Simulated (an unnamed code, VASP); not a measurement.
## SnSb2 in VASP and in the unnamed code

```
CELL_PARAMETERS angstrom
2.08558 1.20411 5.84746
-2.08558 1.20411 5.84746
0.00000 -2.40822 5.84746
ATOMIC_POSITIONS crystal
Sn 0.00000 0.00000 0.00000
Sb 0.77493 0.77493 0.77493
Sb 0.22507 0.22507 0.22507
```

Alike in both runs: functional r2SCAN; k mesh 12 × 12 × 12; occupations gaussian, width 0.1 eV; no spin polarisation.

The unnamed code relaxed the structure, and its values are those at the end. VASP's run is a single point on that final structure, the one shown.

```csv
,VASP,unnamed code
version,VASP 6.6.1,unnamed code
potentials or method,"VASP PAW PBE potentials, release 64 (Sn_d, Sb)","scalar-relativistic, plane waves, PAW"
plane-wave cutoff (eV),520,500
valence electrons in the cell,24,44
```

|  | VASP | unnamed code | unnamed code less VASP |
| --- | --- | --- | --- |
| gap on the k mesh at the Fermi level (eV) | none | none | - |
| pressure (GPa) | 0.0 | 0.0 | -0.01 |

VASP's potentials were made for PBE, not for r2SCAN. A gap of «none» marks a metal or a gap that the smearing closes. VASP's potentials hold 24 valence electrons a cell and the unnamed code's 44, so a difference there can come from the potentials and not from the codes.

Neither program's run includes spin-orbit coupling.

How long it took:

- unnamed code: 6.0 min of wall time on 1 thread of an Arm Neoverse V1, started by `dft run input.yaml --threads 1 --pin off --max-ram 2560MiB --backend cpu --events-out ev --progress --plain --runs-dir out`.

Each run was timed once on a shared host, so it is rough. The unnamed code's time covers its whole relaxation, of 5 steps. The unnamed code was a development build. These times show the scale of the cost.
